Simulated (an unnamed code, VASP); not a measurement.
One calculation of Ni, two programs

INCAR

```
SYSTEM = Ni
PREC = Accurate
ENCUT = 600
EDIFF = 1E-6
ISMEAR = -1
SIGMA = 0.1
LREAL = .FALSE.
LASPH = .TRUE.
NELM = 120
ALGO = Normal
ISIF = 2
LWAVE = .FALSE.
LCHARG = .FALSE.
GGA = CA
NBANDS = 11
GGA_COMPAT = .FALSE.
```

File KPOINTS:

```
regular mesh
0
G
  6 6 6
  0 0 0
```

POSCAR

```
Ni
1.0
    0.0000000000      1.7104399105      1.7104399105
    1.7104399105      0.0000000000      1.7104399105
    1.7104399105      1.7104399105      0.0000000000
Ni
1
Direct
    0.0000000000      0.0000000000      0.0000000000
```

Input for the unnamed code:

```yaml
crystal:
  lattice:
    - [0.0, 1.7104399105, 1.7104399105]
    - [1.7104399105, 0.0, 1.7104399105]
    - [1.7104399105, 1.7104399105, 0.0]
  atoms:
    - { symbol: Ni, position: [0.0, 0.0, 0.0] }
hamiltonian:
  xc: lda
  pseudopotentials:
    kind: paw
    paw:
      Ni: "pseudopotentials/Ni.paw"
basis:
  ecutwfc: 420
  fft_grid_basis: typed
kpoints:
  mp_grid: { grid: [6, 6, 6], shift: [0, 0, 0] }
magnetization:
  spin_polarized: false
scf:
  occupations: { method: fermi_dirac, width: 0.1 }
  lower_state_search: "off"
output:
  stress: true
```

Alike in both runs: task single point; functional LDA; k mesh 6 × 6 × 6; occupations fermi-dirac, width 0.1 eV; no spin polarisation.

|  | VASP | unnamed code |
| --- | --- | --- |
| version | VASP 6.6.1 | unnamed code |
| potentials or method | VASP PAW LDA potentials, release 64 (Ni), cutoff 600 eV | plane waves (420 eV) with PAW, scalar-relativistic |
| valence electrons in the cell | 10 | 18 |

VASP gave:

| Item | Value |
| --- | --- |
| pressure (GPa) | -1.2 |

Which values does the unnamed code return?

Pressure (GPa): -1.1.

LDA's correlation is that of Perdew and Zunger in VASP and of Perdew and Wang (1992) in the unnamed code. VASP's potentials hold 10 valence electrons a cell and the unnamed code's 18, so a difference there can come from the potentials and not from the codes.

The k mesh is coarse, so the values compare programs but aren't converged.

Cost of the runs:

- unnamed code: 0.37 s of wall time on 2 threads of an Arm Neoverse V1, started by `dft run input.yaml --threads 2 --pin off --max-ram 5120MiB --backend cpu --events-out ev --progress --plain --runs-dir out`.

Each run was timed once on a shared host, so it is rough. A run may also have computed things that aren't shown. The unnamed code was a development build. These times show the scale of the cost.
